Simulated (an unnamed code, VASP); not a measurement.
# Li2S in VASP and in the unnamed code

```
CELL_PARAMETERS angstrom
0.00000 2.85252 2.85252
2.85252 0.00000 2.85252
2.85252 2.85252 0.00000
ATOMIC_POSITIONS crystal
Li 0.25000 0.25000 0.25000
Li 0.75000 0.75000 0.75000
S 0.00000 0.00000 0.00000
```

Alike in both runs: functional PBE; k mesh 5 × 5 × 5; occupations fermi-dirac, width 0.0115 eV; no spin polarisation.

The unnamed code relaxed the structure, and its values are those at the end. VASP's run is a single point on that final structure, the one shown.

|  | VASP | unnamed code |
| --- | --- | --- |
| version | VASP 6.6.1 | unnamed code |
| potentials or method | VASP PAW PBE potentials, release 64 (Li_sv, S), cutoff 750 eV | PAW plane waves |
| valence electrons in the cell | 12 | 12 |

```tsv
	VASP	unnamed code	unnamed code less VASP
gap on the k mesh at the Fermi level (eV)	3.68	3.68	0.000
pressure (GPa)	-0.1	0.0	+0.13
```
